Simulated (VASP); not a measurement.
# Cr: single point with PBE

Cr:

```
Cr
1.0
    -1.42389    1.42389    1.42389
     1.42389   -1.42389    1.42389
     1.42389    1.42389   -1.42389
Cr
1
Cartesian
  0.0000 0.0000 0.0000
```

```
Program                : VASP 6.6.1
Task                   : single point
Functional             : PBE
Potentials or basis    : VASP PAW PBE potentials, release 64 (Cr_sv)
Cutoff                 : 700 eV
k mesh                 : 20 × 20 × 20
Occupations            : gaussian, width 0.1 eV
Spin                   : no spin polarisation
Dipole correction      : no
Further INCAR settings : ALGO = Normal; EDIFF = 1e-06; NBANDS = 13
```

The pressure is -1.1 GPa and the band gap on the k mesh is zero (bands 7 and 8 overlap by 3.37 eV).

Levels at points of the mesh, in eV from the Fermi level:
| k point | band 4 | band 5 | band 6 | band 7 | band 8 | band 9 | band 10 | band 11 |
| --- | --- | --- | --- | --- | --- | --- | --- | --- |
| (0.00, 0.00, 0.00) | -42.70 | -7.92 | -0.93 | -0.93 | -0.93 | 1.14 | 1.14 | 22.35 |
| (0.50, 0.00, 0.00) | -42.71 | -4.48 | -2.48 | 1.04 | 1.14 | 1.48 | 2.84 | 9.87 |
| (0.50, 0.50, 0.50) | -43.34 | -4.35 | -4.35 | 2.45 | 2.45 | 2.45 | 10.55 | 10.55 |

It took 34 s on 1 thread of Intel(R) Xeon(R) Platinum 8259CL CPU @ 2.50GHz (Skylake/Cascade Lake) (shared host), peak memory 0.18 GiB.

Caveat: the run has no spin polarisation. Spin polarisation is off, so any magnetic state and its effect on volume and gap are missing.
